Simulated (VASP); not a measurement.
Set up this calculation in VASP 6.6.1, as the native input.

| Quantity | Value |
| --- | --- |
| Task | single point |
| Functional | PBE |
| Potentials or basis | VASP PAW PBE potentials, release 64 (Mn_pv, Si) |
| Cutoff | 500 eV |
| k mesh | 6 × 6 × 14 |
| Occupations | gaussian, width 0.1 eV |
| Spin | no spin polarisation |
| Dipole correction | no |
| Further INCAR settings | ALGO = Normal; EDIFF = 1e-06; NBANDS = 44; ISYM = 0 |

The structure of MnSi lies in POSCAR:

```
MnSi
1.0
    6.6994692722      0.0000000000      0.0000382553
   -3.3497346360      5.8019105817     -0.0000302420
   -3.3497207032      1.9339655198      2.5219649299
Mn Si
4 4
Direct
    0.1349277025      0.6308775366      0.3679355252
    0.8638863352      0.8650773597      0.3679284483
    0.3691239098      0.1361225437      0.3679313771
    0.6384724920      0.3615179098      0.9154333534
    0.8429999379      0.3501413511      0.6509644224
    0.1581024708      0.1570002304      0.6509620227
    0.6498560126      0.8418889170      0.6509644888
    0.3426311392      0.6573741517      0.0278803621
```

These files were run (other wordings do the same):

INCAR

```
SYSTEM = MnSi
PREC = Accurate
ENCUT = 500
EDIFF = 1E-6
ISMEAR = 0
SIGMA = 0.1
LREAL = .False.
LASPH = .True.
NELM = 120
ALGO = Normal
ISIF = 2
LWAVE = .False.
LCHARG = .True.
GGA = PE
LELF = .True.
LVHAR = .True.
ISYM = 0
NBANDS = 44
GGA_COMPAT = .False.
```

KPOINTS

```
regular mesh
0
Gamma
  6 6 14
  0 0 0
```

Potentials or basis: VASP PAW PBE potentials, release 64 (Mn_pv, Si).

Command:

```bash
$ cat potpaw_PBE.64/Mn_pv/POTCAR potpaw_PBE.64/Si/POTCAR > POTCAR
$ mpirun -np 1 vasp_std > vasp.out
```

Results of the run:

```yaml
Pressure: -12.9 GPa
Largest_force: 0.012 eV/Å
Band_gap_on_the_k_mesh: zero (bands 34 and 35 overlap by 0.45 eV)
```

Caveat: the stress differs along the axes, from -19 to -0 GPa; the run has no spin polarisation.

It took 22 min on 1 thread of AMD EPYC 9R45 96-Core Processor (Zen 5), on a shared host, peak memory 0.81 GiB.
